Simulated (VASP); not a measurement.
# TaS2 in VASP: single point with revPBE+D3(BJ)

Aim: the single point of TaS2 with revPBE+D3(BJ).

Everything below comes from runs of VASP 6.6.1. Logs are shortened: lines on timing, memory, paths and dates and some standing lists are left out, and cuts for length are marked.

### Step 1. The cell of the first run

The cell holds a slab with vacuum, 3 atoms: a = 3.341 Å, b = 3.341 Å, c = 21.320 Å, α = 90.00°, β = 90.00°, γ = 120.00°.

### Step 2. Single point, revPBE+D3(BJ)

The input, INCAR:

```
ALGO = Normal
DIPOL = 0.5 0.5 0.429
EDIFF = 1E-6
ENCUT = 400
GGA = RE
GGA_COMPAT = F
IDIPOL = 3
ISIF = 2
ISMEAR = 0
IVDW = 12
LASPH = T
LCHARG = F
LDIPOL = T
LREAL = F
LWAVE = F
NBANDS = 18
NELM = 120
NELMDL = -8
PREC = Accurate
SIGMA = 0.04
```

The input, KPOINTS:

```
k-points
0
Gamma
  12 12 1
```

The input, POSCAR:

```
TaS2
1.0
    3.3406059672      0.0000000000      0.0000000000
   -1.6703029836      2.8930496316      0.0000000000
    0.0000000000      0.0000000000     21.3200000000
S Ta
2 1
Direct
    0.6666666667      0.3333333333      0.3561184662
    0.6666666667      0.3333333333      0.5023206807
    0.3333333333      0.6666666667      0.4293821164
```

Potentials or basis: VASP PAW PBE potentials, release 64 (S, Ta_pv).

Command:

```console
$ cat potpaw_PBE.64/S/POTCAR potpaw_PBE.64/Ta_pv/POTCAR > POTCAR
$ mpirun -np 1 vasp_std > vasp.out
```

OUTCAR:

```text
EDIFF = 1E-6
   ENCUT = 400
   GGA = RE
   ISIF = 2
   ISMEAR = 0
   IVDW = 12
   LASPH = T
   LREAL = F
   NELM = 120
   NELMDL = -8
   PREC = Accurate
 IVDW          = 12

 ion  position               nearest neighbor table
   1  0.667  0.333  0.356-   3 2.48   3 2.48   3 2.48
   2  0.667  0.333  0.502-   3 2.48   3 2.48   3 2.48
   3  0.333  0.667  0.429-   2 2.48   2 2.48   2 2.48   1 2.48   1 2.48   1 2.48

  LATTYP: Found a hexagonal cell.
 ALAT       =     3.3406059672
 C/A-ratio  =     6.3820756501

  Lattice vectors:

 A1 = (   3.3406059672,   0.0000000000,   0.0000000000)
 A2 = (  -1.6703029836,   2.8930496316,   0.0000000000)
 A3 = (   0.0000000000,   0.0000000000,  21.3200000000)

Analysis of symmetry for initial positions (statically):
=====================================================================
 Subroutine PRICEL returns:
 Original cell was already a primitive cell.

 Routine SETGRP: Setting up the symmetry group for a
 hexagonal supercell.

 Subroutine GETGRP returns: Found  6 space group operations
 (whereof  6 operations were pure point group operations)
 out of a pool of 24 trial point group operations.

The static configuration has the point symmetry C_3v.

Analysis of symmetry for dynamics (positions and initial velocities):
=====================================================================
 Subroutine PRICEL returns:
 Original cell was already a primitive cell.

 Routine SETGRP: Setting up the symmetry group for a
 hexagonal supercell.

 Subroutine GETGRP returns: Found  6 space group operations
 (whereof  6 operations were pure point group operations)
 out of a pool of 24 trial point group operations.

The dynamic configuration has the point symmetry C_3v.

 Subroutine INISYM returns: Found  6 space group operations
 (whereof  6 operations are pure point group operations),
 and found     1 'primitive' translations

----------------------------------------------------------------------------------------

                                     Primitive cell

  volume of cell :     206.0480

  direct lattice vectors                    reciprocal lattice vectors
     3.340605967  0.000000000  0.000000000     0.299346888  0.172828006  0.000000000
    -1.670302984  2.893049632  0.000000000     0.000000000  0.345656013  0.000000000
     0.000000000  0.000000000 21.320000000     0.000000000  0.000000000  0.046904315

  length of vectors
     3.340605967  3.340605967 21.320000000     0.345656013  0.345656013  0.046904315

  position of ions in fractional coordinates (direct lattice)
     0.666666667  0.333333333  0.356118466
     0.666666667  0.333333333  0.502320681
     0.333333333  0.666666667  0.429382116

  ion indices of the primitive-cell ions
   primitive index   ion index
                 1           1
                 2           2
                 3           3

----------------------------------------------------------------------------------------

 KPOINTS: k-points

Automatic generation of k-mesh.
 Grid dimensions read from file:
 generate k-points for:   12   12    1

 Generating k-lattice:

  Cartesian coordinates                     Fractional coordinates (reciprocal lattice)
     0.024945574  0.014402334  0.000000000     0.083333333  0.000000000  0.000000000
     0.000000000  0.028804668  0.000000000     0.000000000  0.083333333  0.000000000
     0.000000000  0.000000000  0.046904315     0.000000000  0.000000000  1.000000000

  Length of vectors
     0.028804668  0.028804668  0.046904315

  Shift w.r.t. Gamma in fractional coordinates (k-lattice)
     0.000000000  0.000000000  0.000000000

 Subroutine IBZKPT returns following result:
 ===========================================

 Found     19 irreducible k-points:

 Following reciprocal coordinates:
            Coordinates               Weight
  0.000000  0.000000  0.000000      1.000000
  0.083333 -0.000000  0.000000      6.000000
  0.166667  0.000000  0.000000      6.000000
  0.250000 -0.000000  0.000000      6.000000
  0.333333  0.000000  0.000000      6.000000
  0.416667 -0.000000  0.000000      6.000000
[... 11 lines left out ...]
  0.333333  0.250000  0.000000     12.000000
  0.333333  0.333333  0.000000      2.000000
   k-points           NKPTS =     19   k-points in BZ     NKDIM =     19   number of bands    NBANDS=     18
   number of dos      NEDOS =    301   number of ions     NIONS =      3
   total plane-waves  NPLWV =  80640
   dimension x,y,z NGX =    24 NGY =   24 NGZ =  140
   dimension x,y,z NGXF=    48 NGYF=   48 NGZF=  280
   ions per type =               2   1
   NGX,Y,Z   is equivalent  to a cutoff of  11.94, 11.94, 10.92 a.u.
   NGXF,Y,Z  is equivalent  to a cutoff of  23.89, 23.89, 21.83 a.u.
 SYSTEM =  unknown system
   PREC   = accura    normal or accurate (medium, high low for compatibility)
   ISTART =      0    job   : 0-new  1-cont  2-samecut
   ICHARG =      2    charge: 1-file 2-atom 10-const
   ISPIN  =      1    spin polarized calculation?
   LNONCOLLINEAR =      F non collinear calculations
   LSORBIT =      F    spin-orbit coupling
   LASPH  =      T    aspherical Exc in radial PAW
   ENCUT  =  400.0 eV  29.40 Ry    5.42 a.u.   5.45  5.45 34.77*2*pi/ulx,y,z
   NELM   =    120;   NELMIN=  2; NELMDL= -8     # of ELM steps
   EDIFF  = 0.1E-05   stopping-criterion for ELM
   LREAL  =      F    real-space projection
   EDIFFG = 0.1E-04   stopping-criterion for IOM
   NSW    =      0    number of steps for IOM
   IBRION =     -1    ionic relax: 0-MD 1-quasi-New 2-CG
   NFREE  =      0    steps in history (QN), initial steepest desc. (CG)
   ISIF   =      2    stress and relaxation
   ISYM   =      2    0-nonsym 1-usesym 2-fastsym
   POTIM  = 0.5000    time-step for ionic-motion
   TEBEG  =    0.0;   TEEND  =   0.0 temperature during run
   PSTRESS=    0.0 pullay stress
   NELECT =      23.0000    total number of electrons
   NUPDOWN=      -1.0000    fix difference up-down
   EMIN   =  10.00;   EMAX   =-10.00  energy-range for DOS
   EFERMI =   0.00;   METHOD = LEGACY
   ISMEAR =     0;   SIGMA  =   0.04  broadening in eV -4-tet -1-fermi 0-gaus
   EFERMI_NEDOS =   21; number of points for ismear=-14 and -15
   IALGO  =     38    algorithm
   IMIX   =      4    mixing-type and parameters
     AMIX     =   0.40;   BMIX     =  1.00
     AMIX_MAG =   1.60;   BMIX_MAG =  1.00
  volume/ion in A,a.u.               =      68.68       463.49
  Fermi-wavevector in a.u.,A,eV,Ry     =   0.788245  1.489567  8.453714  0.621330
  Thomas-Fermi vector in A             =   1.893148
   LORBIT       =      0    0 simple, 1 ext, 2 COOP (PROOUT), +10 PAW based schemes
   GGA     = RE    functional components
   LHFCALC =     F    Hartree Fock is set to
   AEXX    =    0.0000 exact exchange contribution
   IVDW    =    12    specifies the selected vdW correction
   LEPSILON=     F    determine dielectric tensor
   LRPA    =     F    only Hartree local field effects (RPA)
 non-spin polarized calculation
 Gauss-broadening in eV      SIGMA  =   0.04
  energy-cutoff  :      400.00
  volume of cell :      206.05
 maximum number of plane-waves:      3817
 NGX is ok and might be reduce to    24
   NGX = 11   NGY = 11   NGZ = 69

 dipolmoment           0.000000      0.000000      0.000059 electrons x Angstroem

 number of electron      22.9999996 magnetization

 dipolmoment           0.000000      0.000000     -0.000862 electrons x Angstroem

 Free energy of the ion-electron system (eV)
  ---------------------------------------------------
  ext. energy  EPLUGINS =         0.00000000
  ---------------------------------------------------
  free energy    TOTEN  =       -22.28663318 eV

  energy without entropy =      -22.28467381  energy(sigma->0) =      -22.28565350

 E-fermi :  -2.8182     XC(G=0):  -3.4345

 val. band max:       -2.8737336594   @ k =   0.1667   0.1667   0.0000
 cond. band min:      -2.7947121368   @ k =   0.2500  -0.0000   0.0000
 fundamental gap:      0.0790215226
 Fermi energy:        -2.8181511557

 k-point     1 :       0.0000    0.0000    0.0000
  band No.  band energies     occupation
      1     -37.4256      2.00000
      2     -37.3234      2.00000
      3     -37.3234      2.00000
      4     -16.8510      2.00000
      5     -15.2901      2.00000
      6      -8.3964      2.00000
[... 10 lines left out ...]
     17       1.7925      0.00000
     18       2.6737      0.00000

 k-point     2 :       0.0833   -0.0000    0.0000
  band No.  band energies     occupation
      1     -37.4220      2.00000
      2     -37.3432      2.00000
      3     -37.3280      2.00000
      4     -16.7549      2.00000
      5     -15.2617      2.00000
      6      -8.2795      2.00000
[... 10 lines left out ...]
     17       2.2165      0.00000
     18       2.8016      0.00000

 k-point     3 :       0.1667    0.0000    0.0000
  band No.  band energies     occupation
      1     -37.4119      2.00000
      2     -37.3969      2.00000
      3     -37.3403      2.00000
      4     -16.4832      2.00000
      5     -15.1814      2.00000
      6      -7.9619      2.00000
[... 10 lines left out ...]
     17       2.9283      0.00000
     18       3.1673      0.00000

 k-point     4 :       0.2500   -0.0000    0.0000
  band No.  band energies     occupation
      1     -37.4694      2.00000
      2     -37.3980      2.00000
      3     -37.3572      2.00000
      4     -16.0864      2.00000
      5     -15.0648      2.00000
      6      -7.6300      2.00000
[... 270 lines left out ...]
      4     -15.1754      2.00000
      5     -14.7848      2.00000
      6      -7.8410      2.00000
[... 10 lines left out ...]
     17       4.3034      0.00000
     18       5.2219      0.00000

 k-point    18 :       0.3333    0.2500    0.0000
  band No.  band energies     occupation
      1     -37.5622      2.00000
      2     -37.4737      2.00000
      3     -37.3652      2.00000
      4     -14.9872      2.00000
      5     -14.7231      2.00000
      6      -7.7944      2.00000
[... 10 lines left out ...]
     17       3.9054      0.00000
     18       5.0561      0.00000

 k-point    19 :       0.3333    0.3333    0.0000
  band No.  band energies     occupation
      1     -37.5411      2.00000
      2     -37.5068      2.00000
      3     -37.3633      2.00000
      4     -14.9191      2.00000
      5     -14.6971      2.00000
      6      -7.7663      2.00000
[... 10 lines left out ...]
     17       4.2575      0.00000
     18       4.3935      0.00000

------------------------ aborting loop because EDIFF is reached ----------------------------------------

 vacuum level on the upper side and lower side of the slab       (xc-potential included)        -0.244        -0.229

 Edisp (eV)   -1.67998

 E8    (eV) :    -1.2000

  FORCE on cell =-STRESS in cart. coord.  units (eV):
  Direction    XX          YY          ZZ          XY          YZ          ZX
  --------------------------------------------------------------------------------------
  -------------------------------------------------------------------------------------
  Total      -1.15563    -1.15563     0.09235     0.00000     0.00000     0.00000
  in kB      -8.98589    -8.98589     0.71812     0.00000     0.00000     0.00000
  external pressure =       -5.75 kB  Pullay stress =        0.00 kB

 VOLUME and BASIS-vectors are now :
 -----------------------------------------------------------------------------
  energy-cutoff  :      400.00
  volume of cell :      206.05
      direct lattice vectors                 reciprocal lattice vectors
     3.340605967  0.000000000  0.000000000     0.299346888  0.172828006  0.000000000
    -1.670302984  2.893049632  0.000000000     0.000000000  0.345656013  0.000000000
     0.000000000  0.000000000 21.320000000     0.000000000  0.000000000  0.046904315

 POSITION                                       TOTAL-FORCE (eV/Angst)
 -----------------------------------------------------------------------------------
      1.67030      0.96435      7.59245        -0.000000     -0.000000      0.000376
      1.67030      0.96435     10.70948         0.000000      0.000000      0.079514
     -0.00000      1.92870      9.15443        -0.000000      0.000000     -0.079890
 -----------------------------------------------------------------------------------
    total drift:                               -0.000000      0.000000      0.000715

  FREE ENERGIE OF THE ION-ELECTRON SYSTEM (eV)
  ---------------------------------------------------
  free  energy   TOTEN  =       -23.9666084576 eV

  energy  without entropy=      -23.9646490868  energy(sigma->0) =      -23.96562877

 vacuum level on the upper side and lower side of the slab         2.801         2.816
```

It took 56 s on 1 thread of Intel Xeon 8481C, shared host; peak memory 0.28 GiB.

Results:

```
Free energy                : -23.9666 eV
Largest force              : 0.080 eV/Å
Band gap on the k mesh     : zero (an odd number of electrons rules out a gap without spin polarisation)
Dispersion energy per atom : -0.560 eV
```

Forces in eV/Å, atoms in the order of the input:
```
S    0.000  0.000  0.000
S    0.000  0.000  0.080
Ta   0.000  0.000 -0.080
```

Caveat: the PAW data sets were made with another functional, which shifts forces and pressure a little; spin-orbit coupling is left out, which moves the levels of the heavy elements; an odd number of electrons without spin polarisation forces a metal; a magnetic or distorted state may lie lower.

The gap in the log of VASP goes by the Fermi energy; the results here count the filled bands.